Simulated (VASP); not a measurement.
# MgF (Pm-3m) in VASP: single point with HSE06

Aim: the single point of MgF with HSE06.

Everything below comes from runs of VASP 6.6.1. Logs are shortened: lines on timing, memory, paths and dates and some standing lists are left out, and cuts for length are marked.

**1. The cell of the first run**

The structure is cubic, space group Pm-3m (No. 221). Conventional cell: a = 2.973 Å, b = 2.973 Å, c = 2.973 Å, α = 90.00°, β = 90.00°, γ = 90.00°. F (site symmetry m-3m) has 8 Mg at 2.57 Å and 6 F at 2.97 Å within 3.4 Å. Mg (site symmetry m-3m) has 8 F at 2.57 Å and 6 Mg at 2.97 Å within 3.4 Å.

**2. Single point, HSE06**

The input, POSCAR:

```
MgF
1.0
    2.9730450000      0.0000000000      0.0000000000
    0.0000000000      2.9730450000      0.0000000000
    0.0000000000      0.0000000000      2.9730450000
F Mg
1 1
Direct
    0.0000000000      0.0000000000      0.0000000000
    0.5000000000      0.5000000000      0.5000000000
```

The input, INCAR.step1:

```
SYSTEM = MgF
  PREC = Accurate
  ENCUT = 520
  EDIFF = 1E-5
  ISMEAR = -1
  SIGMA = 0.0415
  LREAL = .FALSE.
  LASPH = .TRUE.
  NELM = 120
  ALGO = Normal
  ISIF = 2
  LWAVE = .TRUE.
  LCHARG = .FALSE.
  NBANDS = 12
  GGA = PE
  GGA_COMPAT = .FALSE.
```

The input, INCAR.step2:

```
SYSTEM = MgF
  PREC = Accurate
  ENCUT = 520
  EDIFF = 1E-6
  ISMEAR = -1
  SIGMA = 0.0415
  LREAL = .FALSE.
  LASPH = .TRUE.
  NELM = 120
  ALGO = Normal
  ISIF = 2
  LWAVE = .FALSE.
  LCHARG = .FALSE.
  GGA = PE
  LHFCALC = .TRUE.
  HFSCREEN = 0.2079
  PRECFOCK = Normal
  NBANDS = 12
  ISTART = 1
  GGA_COMPAT = .FALSE.
```

The input, KPOINTS:

```
Automatic mesh
0
G
  4 4 4
  0 0 0
```

Potentials or basis: VASP PAW PBE potentials, release 64 (F, Mg).

Command:

```bash
$ cat potpaw_PBE.64/F/POTCAR potpaw_PBE.64/Mg/POTCAR > POTCAR
$ cp INCAR.step1 INCAR
$ mpirun -np 1 vasp_std > vasp.out
$ cp INCAR.step2 INCAR
$ mpirun -np 1 vasp_std > vasp.out
```

OUTCAR:

```text
SYSTEM = MgF
   PREC = Accurate
   ENCUT = 520
   EDIFF = 1E-6
   ISMEAR = -1
   LREAL = .FALSE.
   LASPH = .TRUE.
   NELM = 120
   ISIF = 2
   GGA = PE
   LHFCALC = .TRUE.
   HFSCREEN = 0.2079
   PRECFOCK = Normal
   ISTART = 1

 ion  position               nearest neighbor table
   1  0.000  0.000  0.000-   2 2.57   2 2.57   2 2.57   2 2.57   2 2.57   2 2.57   2 2.57   2 2.57

   2  0.500  0.500  0.500-   1 2.57   1 2.57   1 2.57   1 2.57   1 2.57   1 2.57   1 2.57   1 2.57

  LATTYP: Found a simple cubic cell.
 ALAT       =     2.9730450000

  Lattice vectors:

 A1 = (   2.9730450000,   0.0000000000,   0.0000000000)
 A2 = (   0.0000000000,   2.9730450000,   0.0000000000)
 A3 = (   0.0000000000,   0.0000000000,   2.9730450000)

Analysis of symmetry for initial positions (statically):
=====================================================================
 Subroutine PRICEL returns:
 Original cell was already a primitive cell.

 Routine SETGRP: Setting up the symmetry group for a
 simple cubic supercell.

 Subroutine GETGRP returns: Found 48 space group operations
 (whereof 48 operations were pure point group operations)
 out of a pool of 48 trial point group operations.

The static configuration has the point symmetry O_h .

Analysis of symmetry for dynamics (positions and initial velocities):
=====================================================================
 Subroutine PRICEL returns:
 Original cell was already a primitive cell.

 Routine SETGRP: Setting up the symmetry group for a
 simple cubic supercell.

 Subroutine GETGRP returns: Found 48 space group operations
 (whereof 48 operations were pure point group operations)
 out of a pool of 48 trial point group operations.

The dynamic configuration has the point symmetry O_h .

 Subroutine INISYM returns: Found 48 space group operations
 (whereof 48 operations are pure point group operations),
 and found     1 'primitive' translations

----------------------------------------------------------------------------------------

                                     Primitive cell

  volume of cell :      26.2787

  direct lattice vectors                    reciprocal lattice vectors
     2.973045000  0.000000000  0.000000000     0.336355487  0.000000000  0.000000000
     0.000000000  2.973045000  0.000000000     0.000000000  0.336355487  0.000000000
     0.000000000  0.000000000  2.973045000     0.000000000  0.000000000  0.336355487

  length of vectors
     2.973045000  2.973045000  2.973045000     0.336355487  0.336355487  0.336355487

  position of ions in fractional coordinates (direct lattice)
     0.000000000  0.000000000  0.000000000
     0.500000000  0.500000000  0.500000000

  ion indices of the primitive-cell ions
   primitive index   ion index
                 1           1
                 2           2

----------------------------------------------------------------------------------------

 KPOINTS: Automatic mesh

Automatic generation of k-mesh.
 Grid dimensions read from file:
 generate k-points for:    4    4    4

 Generating k-lattice:

  Cartesian coordinates                     Fractional coordinates (reciprocal lattice)
     0.084088872  0.000000000  0.000000000     0.250000000  0.000000000  0.000000000
     0.000000000  0.084088872  0.000000000     0.000000000  0.250000000  0.000000000
     0.000000000  0.000000000  0.084088872     0.000000000  0.000000000  0.250000000

  Length of vectors
     0.084088872  0.084088872  0.084088872

  Shift w.r.t. Gamma in fractional coordinates (k-lattice)
     0.000000000  0.000000000  0.000000000

 Subroutine IBZKPT returns following result:
 ===========================================

 Found     10 irreducible k-points:

 Following reciprocal coordinates:
            Coordinates               Weight
  0.000000  0.000000  0.000000      1.000000
  0.250000  0.000000  0.000000      6.000000
  0.500000  0.000000  0.000000      3.000000
  0.250000  0.250000  0.000000     12.000000
  0.500000  0.250000  0.000000     12.000000
  0.500000  0.500000  0.000000      3.000000
  0.250000  0.250000  0.250000      8.000000
  0.500000  0.250000  0.250000     12.000000
  0.500000  0.500000  0.250000      6.000000
  0.500000  0.500000  0.500000      1.000000
   k-points           NKPTS =     10   k-points in BZ     NKDIM =     64   number of bands    NBANDS=     12
   number of dos      NEDOS =    301   number of ions     NIONS =      2
   total plane-waves  NPLWV =  13824
   dimension x,y,z NGX =    24 NGY =   24 NGZ =   24
   dimension x,y,z NGXF=    48 NGYF=   48 NGZF=   48
   ions per type =               1   1
   NGX,Y,Z   is equivalent  to a cutoff of  13.42, 13.42, 13.42 a.u.
   NGXF,Y,Z  is equivalent  to a cutoff of  26.84, 26.84, 26.84 a.u.
 SYSTEM =  MgF
   PREC   = accura    normal or accurate (medium, high low for compatibility)
   ISTART =      1    job   : 0-new  1-cont  2-samecut
   ICHARG =      0    charge: 1-file 2-atom 10-const
   ISPIN  =      1    spin polarized calculation?
   LNONCOLLINEAR =      F non collinear calculations
   LSORBIT =      F    spin-orbit coupling
   LASPH  =      T    aspherical Exc in radial PAW
   ENCUT  =  520.0 eV  38.22 Ry    6.18 a.u.   5.53  5.53  5.53*2*pi/ulx,y,z
   NELM   =    120;   NELMIN=  2; NELMDL=  0     # of ELM steps
   EDIFF  = 0.1E-05   stopping-criterion for ELM
   LREAL  =      F    real-space projection
   EDIFFG = 0.1E-04   stopping-criterion for IOM
   NSW    =      0    number of steps for IOM
   IBRION =     -1    ionic relax: 0-MD 1-quasi-New 2-CG
   NFREE  =      0    steps in history (QN), initial steepest desc. (CG)
   ISIF   =      2    stress and relaxation
   ISYM   =      3    0-nonsym 1-usesym 2-fastsym
   POTIM  = 0.5000    time-step for ionic-motion
   TEBEG  =    0.0;   TEEND  =   0.0 temperature during run
   PSTRESS=    0.0 pullay stress
   NELECT =       9.0000    total number of electrons
   NUPDOWN=      -1.0000    fix difference up-down
   EMIN   =  10.00;   EMAX   =-10.00  energy-range for DOS
   EFERMI =   0.00;   METHOD = LEGACY
   ISMEAR =    -1;   SIGMA  =   0.04  broadening in eV -4-tet -1-fermi 0-gaus
   EFERMI_NEDOS =   21; number of points for ismear=-14 and -15
   IALGO  =     38    algorithm
   IMIX   =      1    mixing-type and parameters
     AMIX     =   0.40;   BMIX     =  1.00
     AMIX_MAG =   1.60;   BMIX_MAG =  1.00
  volume/ion in A,a.u.               =      13.14        88.67
  Fermi-wavevector in a.u.,A,eV,Ry     =   1.145392  2.164477 17.849797  1.311923
  Thomas-Fermi vector in A             =   2.282081
   LORBIT       =      0    0 simple, 1 ext, 2 COOP (PROOUT), +10 PAW based schemes
   GGA     = PE    functional components
   LHFCALC =     T    Hartree Fock is set to
   PRECFOCK=normal    Normal, Fast or Accurate (Low or Medium for compatibility)
   ENCUT4O =  -1.0   cutoff for four orbital integrals eV
   NKREDX  =     1    reduce k-point grid by
   NKREDY  =     1    reduce k-point grid by
   NKREDZ  =     1    reduce k-point grid by
   AEXX    =    0.2500 exact exchange contribution
   HFSCREEN=    0.2079 screening length (either q_TF or 0.3 A-1)
   HFSCREENC=   0.2079 screening length for correlation (either q_TF or 0.3 A-1)
   ENCUTFOCK=  -1.0 apply spherical cutoff to Coloumb kernel
   IVDW    =     0    specifies the selected vdW correction
   LEPSILON=     F    determine dielectric tensor
   LRPA    =     F    only Hartree local field effects (RPA)
 non-spin polarized calculation
  energy-cutoff  :      520.00
  volume of cell :       26.28
 maximum number of plane-waves:       739
 NGX is ok and might be reduce to    24

 number of electron       8.9999998 magnetization

 Free energy of the ion-electron system (eV)
  ---------------------------------------------------
  ext. energy  EPLUGINS =         0.00000000
  ---------------------------------------------------
  free energy    TOTEN  =        -7.70145948 eV

  energy without entropy =       -7.69527843  energy(sigma->0) =       -7.69836896

 E-fermi :   6.0215     XC(G=0):  -8.0049

 val. band max:        5.4308759723   @ k =   0.5000   0.0000   0.0000
 cond. band min:       6.0304577963   @ k =   0.5000   0.5000   0.0000
 fundamental gap:      0.5995818240
 Fermi energy:         6.0215291991

 k-point     1 :       0.0000    0.0000    0.0000
  band No.  band energies     occupation
      1     -23.7726      2.00000
      2      -3.0253      2.00000
      3      -3.0253      2.00000
      4      -3.0253      2.00000
      5      -0.1566      2.00000
      6      12.2571      0.00000
      7      12.2571      0.00000
      8      17.2783      0.00000
      9      17.2783      0.00000
     10      17.2783      0.00000
     11      26.1869      0.00000
     12      26.1869      0.00000

 k-point     2 :       0.2500    0.0000    0.0000
  band No.  band energies     occupation
      1     -23.6615      2.00000
      2      -4.5361      2.00000
      3      -2.9271      2.00000
      4      -2.9271      2.00000
      5       1.9915      2.00000
      6       9.8719      0.00000
      7      13.2650      0.00000
      8      17.2891      0.00000
      9      17.2891      0.00000
     10      20.1424      0.00000
     11      22.4580      0.00000
     12      23.0542      0.00000

 k-point     3 :       0.5000    0.0000    0.0000
  band No.  band energies     occupation
      1     -23.5480      2.00000
      2      -5.5147      2.00000
      3      -2.8249      2.00000
      4      -2.8249      2.00000
      5       5.4309      2.00000
      6       6.1392      0.11086
      7      15.2695      0.00000
      8      17.2917      0.00000
      9      17.2917      0.00000
     10      18.3427      0.00000
     11      21.4130      0.00000
     12      21.4130      0.00000
[... 76 lines left out ...]
 k-point     9 :       0.5000    0.5000    0.2500
  band No.  band energies     occupation
      1     -23.2909      2.00000
      2      -4.3584      2.00000
      3      -4.3584      2.00000
      4      -3.4026      2.00000
      5       7.0565      0.00000
      6       9.2620      0.00000
      7       9.2620      0.00000
      8      13.8695      0.00000
      9      16.7776      0.00000
     10      16.9741      0.00000
     11      16.9741      0.00000
     12      29.3000      0.00000

 k-point    10 :       0.5000    0.5000    0.5000
  band No.  band energies     occupation
      1     -23.2086      2.00000
      2      -4.0873      2.00000
      3      -4.0873      2.00000
      4      -4.0873      2.00000
      5       8.6793      0.00000
      6       8.6793      0.00000
      7       8.6793      0.00000
      8      13.5688      0.00000
      9      15.7220      0.00000
     10      15.7220      0.00000
     11      15.7220      0.00000
     12      27.4990      0.00000

------------------------ aborting loop because EDIFF is reached ----------------------------------------

  FORCE on cell =-STRESS in cart. coord.  units (eV):
  Direction    XX          YY          ZZ          XY          YZ          ZX
  --------------------------------------------------------------------------------------
  -------------------------------------------------------------------------------------
  Total        1.0789641      1.0789641      1.0789641     -0.0000000     -0.0000000     -0.0000000
  in kB       65.7829198     65.7829198     65.7829198     -0.0000000     -0.0000000     -0.0000000
  external PRESSURE =      65.7829198 kB  Pullay stress =       0.0000000 kB

 VOLUME and BASIS-vectors are now :
 -----------------------------------------------------------------------------
  energy-cutoff  :      520.00
  volume of cell :       26.28
      direct lattice vectors                 reciprocal lattice vectors
     2.973045000  0.000000000  0.000000000     0.336355487  0.000000000  0.000000000
     0.000000000  2.973045000  0.000000000     0.000000000  0.336355487  0.000000000
     0.000000000  0.000000000  2.973045000     0.000000000  0.000000000  0.336355487

 POSITION                                       TOTAL-FORCE (eV/Angst)
 -----------------------------------------------------------------------------------
      0.00000      0.00000      0.00000         0.000000      0.000000      0.000000
      1.48652      1.48652      1.48652         0.000000      0.000000      0.000000
 -----------------------------------------------------------------------------------
    total drift:                                0.000492      0.000502      0.000214

  FREE ENERGIE OF THE ION-ELECTRON SYSTEM (eV)
  ---------------------------------------------------
  free  energy   TOTEN  =        -7.7014594828 eV

  energy  without entropy=       -7.6952784338  energy(sigma->0) =       -7.69836896
```

Wall time 3.1 min (1 thread of Intel Xeon 8481C, shared host); peak memory 0.24 GiB.

What came out:

```yaml
Free_energy: -7.7015 eV
Pressure: 6.6 GPa
Band_gap_on_the_k_mesh: zero (an odd number of electrons rules out a gap without spin polarisation)
```

Caveat: the k points lie up to 0.53 Å⁻¹ apart, too coarse for converged energies and pressures of a metal; the PAW data sets were made with another functional, which shifts forces and pressure a little; an odd number of electrons without spin polarisation forces a metal; a magnetic or distorted state may lie lower.

The gap in the log of VASP goes by the Fermi energy; the results here count the filled bands.